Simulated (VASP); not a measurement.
# SnTe (I4/mmm) in VASP: single point with r2SCAN

Aim: the single point of SnTe with r2SCAN.

Everything below comes from runs of VASP 6.6.1. Logs are shortened: lines on timing, memory, paths and dates and some standing lists are left out, and cuts for length are marked.

**1. The cell of the first run**

Symmetry: I4/mmm, No. 139, tetragonal system. The conventional cell has a = 4.510 Å, b = 4.510 Å, c = 6.124 Å, α = 90.00°, β = 90.00°, γ = 90.00°. Within 4.0 Å of Sn (site symmetry 4/mmm) lie 6 Te at 3.06 to 3.19 Å. Within 4.0 Å of Te (site symmetry 4/mmm) lie 6 Sn at 3.06 to 3.19 Å.

**2. Single point, r2SCAN (uniaxial z strain -4.0%)**

File POSCAR:

```
SnTe
1.0
    0.0000000000      3.1893301349      3.0617569295
    3.1893301349      0.0000000000      3.0617569295
    3.1893301349      3.1893301349      0.0000000000
Sn Te
1 1
Direct
    0.0000000000      0.0000000000      0.0000000000
    0.5000000000      0.5000000000      0.5000000000
```

File INCAR.step1:

```
SYSTEM = SnTe
ALGO     = Normal         ! electronic algorithm
EDIFF    = 1E-5           ! SCF threshold, eV
ENCUT    = 550            ! plane-wave cutoff, eV
GGA      = PE             ! functional
GGA_COMPAT= .FALSE.      
ISMEAR   = -1             ! smearing method
LASPH    = .TRUE.         ! aspherical terms in the spheres
LCHARG   = .FALSE.        ! write CHGCAR
LREAL    = .FALSE.        ! projectors in reciprocal space
LWAVE    = .TRUE.         ! write WAVECAR
NBANDS   = 17             ! bands
NELM     = 120            ! most SCF steps
PREC     = Accurate       ! precision mode
SIGMA    = 0.02           ! smearing width, eV
```

File INCAR.step2:

```
SYSTEM = SnTe
ALGO     = Normal         ! electronic algorithm
EDIFF    = 1E-6           ! SCF threshold, eV
ENCUT    = 550            ! plane-wave cutoff, eV
GGA_COMPAT= .FALSE.      
ISIF     = 2              ! what is computed and relaxed
ISMEAR   = -1             ! smearing method
ISTART   = 1            
LASPH    = .TRUE.         ! aspherical terms in the spheres
LCHARG   = .FALSE.        ! write CHGCAR
LMIXTAU  = .TRUE.       
LREAL    = .FALSE.        ! projectors in reciprocal space
LWAVE    = .FALSE.        ! write WAVECAR
METAGGA  = R2SCAN         ! meta-GGA
NBANDS   = 17             ! bands
NELM     = 120            ! most SCF steps
PREC     = Accurate       ! precision mode
SIGMA    = 0.02           ! smearing width, eV
```

File KPOINTS:

```
k-points
0
G
  8 8 8
  0 0 0
```

Potentials or basis: VASP PAW PBE potentials, release 64 (Sn_d, Te).

Launch:

```bash
$ cat potpaw_PBE.64/Sn_d/POTCAR potpaw_PBE.64/Te/POTCAR > POTCAR
$ cp INCAR.step1 INCAR
$ mpirun -np 1 vasp_std > vasp.out
$ cp INCAR.step2 INCAR
$ mpirun -np 1 vasp_std > vasp.out
```

OUTCAR:

```text
SYSTEM = SnTe
   EDIFF = 1E-6
   ENCUT = 550
   ISIF = 2
   ISMEAR = -1
   ISTART = 1
   LASPH = .TRUE.
   LREAL = .FALSE.
   METAGGA = R2SCAN
   NELM = 120
   PREC = Accurate

 ion  position               nearest neighbor table
   1  0.000  0.000  0.000-   2 3.06   2 3.06   2 3.19   2 3.19   2 3.19   2 3.19
   2  0.500  0.500  0.500-   1 3.06   1 3.06   1 3.19   1 3.19   1 3.19   1 3.19

  LATTYP: Found a body centered tetragonal cell.
 ALAT       =     4.5103939317
 C/A-ratio  =     1.3576450199

  Lattice vectors:

 A1 = (   0.0000000000,  -3.1893301349,  -3.0617569295)
 A2 = (   0.0000000000,   3.1893301349,  -3.0617569295)
 A3 = (   3.1893301349,   0.0000000000,   3.0617569295)

Analysis of symmetry for initial positions (statically):
=====================================================================
 Subroutine PRICEL returns:
 Original cell was already a primitive cell.

 Routine SETGRP: Setting up the symmetry group for a
 body centered tetragonal supercell.

 Subroutine GETGRP returns: Found 16 space group operations
 (whereof 16 operations were pure point group operations)
 out of a pool of 16 trial point group operations.

The static configuration has the point symmetry D_4h.

Analysis of symmetry for dynamics (positions and initial velocities):
=====================================================================
 Subroutine PRICEL returns:
 Original cell was already a primitive cell.

 Routine SETGRP: Setting up the symmetry group for a
 body centered tetragonal supercell.

 Subroutine GETGRP returns: Found 16 space group operations
 (whereof 16 operations were pure point group operations)
 out of a pool of 16 trial point group operations.

The dynamic configuration has the point symmetry D_4h.

 Subroutine INISYM returns: Found 16 space group operations
 (whereof 16 operations are pure point group operations),
 and found     1 'primitive' translations

----------------------------------------------------------------------------------------

                                     Primitive cell

  volume of cell :      62.2873

  direct lattice vectors                    reciprocal lattice vectors
     0.000000000  3.189330135  3.061756930    -0.156772732  0.156772732  0.163304930
     3.189330135  0.000000000  3.061756930     0.156772732 -0.156772732  0.163304930
     3.189330135  3.189330135  0.000000000     0.156772732  0.156772732 -0.163304930

  length of vectors
     4.421106446  4.421106446  4.510393932     0.275361361  0.275361361  0.275361361

  position of ions in fractional coordinates (direct lattice)
     0.000000000  0.000000000  0.000000000
     0.500000000  0.500000000  0.500000000

  ion indices of the primitive-cell ions
   primitive index   ion index
                 1           1
                 2           2

----------------------------------------------------------------------------------------

 KPOINTS: k-points

Automatic generation of k-mesh.
 Grid dimensions read from file:
 generate k-points for:    8    8    8

 Generating k-lattice:

  Cartesian coordinates                     Fractional coordinates (reciprocal lattice)
    -0.019596592  0.019596592  0.020413116     0.125000000  0.000000000  0.000000000
     0.019596592 -0.019596592  0.020413116     0.000000000  0.125000000  0.000000000
     0.019596592  0.019596592 -0.020413116    -0.000000000 -0.000000000  0.125000000

  Length of vectors
     0.034420170  0.034420170  0.034420170

  Shift w.r.t. Gamma in fractional coordinates (k-lattice)
     0.000000000  0.000000000  0.000000000

 Subroutine IBZKPT returns following result:
 ===========================================

 Found     59 irreducible k-points:

 Following reciprocal coordinates:
            Coordinates               Weight
  0.000000  0.000000  0.000000      1.000000
  0.125000  0.000000  0.000000      8.000000
  0.250000  0.000000  0.000000      8.000000
  0.375000 -0.000000  0.000000      8.000000
  0.500000  0.000000  0.000000      4.000000
  0.125000  0.125000  0.000000      2.000000
[... 16 lines left out ...]
  0.250000 -0.000000  0.125000     16.000000
  0.375000  0.000000  0.125000     16.000000
 [... further k-points ...]
   k-points           NKPTS =     59   k-points in BZ     NKDIM =     59   number of bands    NBANDS=     17
   number of dos      NEDOS =    301   number of ions     NIONS =      2
   total plane-waves  NPLWV =  46656
   dimension x,y,z NGX =    36 NGY =   36 NGZ =   36
   dimension x,y,z NGXF=    72 NGYF=   72 NGZF=   72
   ions per type =               1   1
   NGX,Y,Z   is equivalent  to a cutoff of  13.54, 13.54, 13.27 a.u.
   NGXF,Y,Z  is equivalent  to a cutoff of  27.07, 27.07, 26.54 a.u.
 SYSTEM =  SnTe
   PREC   = accura    normal or accurate (medium, high low for compatibility)
   ISTART =      1    job   : 0-new  1-cont  2-samecut
   ICHARG =      0    charge: 1-file 2-atom 10-const
   ISPIN  =      1    spin polarized calculation?
   LNONCOLLINEAR =      F non collinear calculations
   LSORBIT =      F    spin-orbit coupling
   LASPH  =      T    aspherical Exc in radial PAW
   ENCUT  =  550.0 eV  40.42 Ry    6.36 a.u.   8.45  8.45  8.62*2*pi/ulx,y,z
   NELM   =    120;   NELMIN=  2; NELMDL=  0     # of ELM steps
   EDIFF  = 0.1E-05   stopping-criterion for ELM
   LREAL  =      F    real-space projection
   EDIFFG = 0.1E-04   stopping-criterion for IOM
   NSW    =      0    number of steps for IOM
   IBRION =     -1    ionic relax: 0-MD 1-quasi-New 2-CG
   NFREE  =      0    steps in history (QN), initial steepest desc. (CG)
   ISIF   =      2    stress and relaxation
   ISYM   =      2    0-nonsym 1-usesym 2-fastsym
   POTIM  = 0.5000    time-step for ionic-motion
   TEBEG  =    0.0;   TEEND  =   0.0 temperature during run
   PSTRESS=    0.0 pullay stress
   NELECT =      20.0000    total number of electrons
   NUPDOWN=      -1.0000    fix difference up-down
   EMIN   =  10.00;   EMAX   =-10.00  energy-range for DOS
   EFERMI =   0.00;   METHOD = LEGACY
   ISMEAR =    -1;   SIGMA  =   0.02  broadening in eV -4-tet -1-fermi 0-gaus
   EFERMI_NEDOS =   21; number of points for ismear=-14 and -15
   IALGO  =     38    algorithm
   IMIX   =      4    mixing-type and parameters
     AMIX     =   0.40;   BMIX     =  1.00
     AMIX_MAG =   1.60;   BMIX_MAG =  1.00
  volume/ion in A,a.u.               =      31.14       210.17
  Fermi-wavevector in a.u.,A,eV,Ry     =   1.121033  2.118445 17.098636  1.256714
  Thomas-Fermi vector in A             =   2.257683
   LORBIT       =      0    0 simple, 1 ext, 2 COOP (PROOUT), +10 PAW based schemes
   METAGGA = R2SCAN    functional components
   LHFCALC =     F    Hartree Fock is set to
   AEXX    =    0.0000 exact exchange contribution
   IVDW    =     0    specifies the selected vdW correction
   LEPSILON=     F    determine dielectric tensor
   LRPA    =     F    only Hartree local field effects (RPA)
 non-spin polarized calculation
  energy-cutoff  :      550.00
  volume of cell :       62.29
 maximum number of plane-waves:      1844
 NGX is ok and might be reduce to    36

 number of electron      19.9999997 magnetization

 Free energy of the ion-electron system (eV)
  ---------------------------------------------------
  ext. energy  EPLUGINS =         0.00000000
  ---------------------------------------------------
  free energy    TOTEN  =       -50.64133365 eV

  energy without entropy =      -50.64120910  energy(sigma->0) =      -50.64127138

 E-fermi :   7.1533     XC(G=0): -10.0881

 val. band max:        7.0932047960   @ k =   0.5000   0.0000   0.0000
 cond. band min:       7.2162772057   @ k =   0.5000   0.0000   0.0000
 fundamental gap:      0.1230724097
 Fermi energy:         7.1533117827

 k-point     1 :       0.0000    0.0000    0.0000
  band No.  band energies     occupation
      1     -15.6958      2.00000
      2     -15.6857      2.00000
      3     -15.6853      2.00000
      4     -15.6753      2.00000
      5     -15.6753      2.00000
      6      -6.4714      2.00000
[... 9 lines left out ...]
     16      12.2330      0.00000
     17      13.8332      0.00000

 k-point     2 :       0.1250    0.0000    0.0000
  band No.  band energies     occupation
      1     -15.6963      2.00000
      2     -15.6868      2.00000
      3     -15.6847      2.00000
      4     -15.6747      2.00000
      5     -15.6743      2.00000
      6      -6.3314      2.00000
[... 9 lines left out ...]
     16      12.4551      0.00000
     17      14.8137      0.00000

 k-point     3 :       0.2500    0.0000    0.0000
  band No.  band energies     occupation
      1     -15.6976      2.00000
      2     -15.6896      2.00000
      3     -15.6833      2.00000
      4     -15.6730      2.00000
      5     -15.6718      2.00000
      6      -5.9363      2.00000
[... 9 lines left out ...]
     16      13.3129      0.00000
     17      16.8714      0.00000

 k-point     4 :       0.3750   -0.0000    0.0000
  band No.  band energies     occupation
      1     -15.6993      2.00000
      2     -15.6924      2.00000
      3     -15.6822      2.00000
      4     -15.6712      2.00000
      5     -15.6689      2.00000
      6      -5.4024      2.00000
[... 9 lines left out ...]
     16      14.7897      0.00000
     17      17.7992      0.00000
[... 343 lines left out ...]
      1     -15.6974      2.00000
      2     -15.6860      2.00000
      3     -15.6841      2.00000
      4     -15.6758      2.00000
      5     -15.6734      2.00000
      6      -6.2928      2.00000
[... 9 lines left out ...]
     16      13.0711      0.00000
     17      14.2045      0.00000

 k-point    23 :       0.2500   -0.0000    0.1250
  band No.  band energies     occupation
      1     -15.6994      2.00000
      2     -15.6873      2.00000
      3     -15.6824      2.00000
      4     -15.6755      2.00000
      5     -15.6712      2.00000
      6      -5.9908      2.00000
[... 9 lines left out ...]
     16      13.9116      0.00000
     17      15.3980      0.00000

 k-point    24 :       0.3750    0.0000    0.1250
  band No.  band energies     occupation
      1     -15.7010      2.00000
      2     -15.6901      2.00000
      3     -15.6811      2.00000
      4     -15.6734      2.00000
      5     -15.6688      2.00000
      6      -5.5007      2.00000
[... 9 lines left out ...]
     16      15.2398      0.00000
     17      17.2491      0.00000

 [... further k-points ...]
[... 5 lines left out ...]
  --------------------------------------------------------------------------------------
  -------------------------------------------------------------------------------------
  Total       -0.0045200     -0.0045200      2.3452410      0.0000000      0.0000000      0.0000000
  in kB       -0.1162651     -0.1162651     60.3251487      0.0000000      0.0000000      0.0000000
  external PRESSURE =      20.0308728 kB  Pullay stress =       0.0000000 kB

 VOLUME and BASIS-vectors are now :
 -----------------------------------------------------------------------------
  energy-cutoff  :      550.00
  volume of cell :       62.29
      direct lattice vectors                 reciprocal lattice vectors
     0.000000000  3.189330135  3.061756930    -0.156772732  0.156772732  0.163304930
     3.189330135  0.000000000  3.061756930     0.156772732 -0.156772732  0.163304930
     3.189330135  3.189330135  0.000000000     0.156772732  0.156772732 -0.163304930

 POSITION                                       TOTAL-FORCE (eV/Angst)
 -----------------------------------------------------------------------------------
      0.00000      0.00000      0.00000         0.000000     -0.000000     -0.000000
      3.18933      3.18933      3.06176        -0.000000      0.000000      0.000000
 -----------------------------------------------------------------------------------
    total drift:                               -0.000000      0.000000      0.000000

  FREE ENERGIE OF THE ION-ELECTRON SYSTEM (eV)
  ---------------------------------------------------
  free  energy   TOTEN  =       -50.6413336520 eV

  energy  without entropy=      -50.6412090999  energy(sigma->0) =      -50.64127138
```

Run time: 3.4 min. Hardware: 1 thread of Intel Xeon 8481C, shared host; peak memory 0.26 GiB.

Results:

```yaml
Free_energy: -50.6413 eV
Pressure: 2.0 GPa
Band_gap_on_the_k_mesh: 0.12 eV
```

Levels at points of the mesh, in eV from the valence-band top:
| k point | band 8 | band 9 | band 10 | band 11 | band 12 | band 13 |
| --- | --- | --- | --- | --- | --- | --- |
| (0.00, 0.00, 0.00) | -2.84 | -2.36 | -2.36 | 3.08 | 3.08 | 4.17 |
| (0.50, 0.00, 0.00) | -2.21 | -2.11 | 0.00 | 0.12 | 0.16 | 0.45 |
| (0.50, 0.50, 0.00) | -6.10 | -4.24 | -4.24 | 2.20 | 5.01 | 5.01 |
| (0.50, 0.00, 0.50) | -6.01 | -4.38 | -3.88 | 2.33 | 4.61 | 5.79 |

Caveat: the cell differs from its parent crystal (uniaxial z strain -4.0%); the stress differs along the axes, from -0 to 6 GPa; semilocal functionals underestimate gaps, and a narrow one can read as zero; the PAW data sets were made with another functional, which shifts forces and pressure a little; spin-orbit coupling is left out, which moves the levels of the heavy elements. A k mesh can miss the band edges.
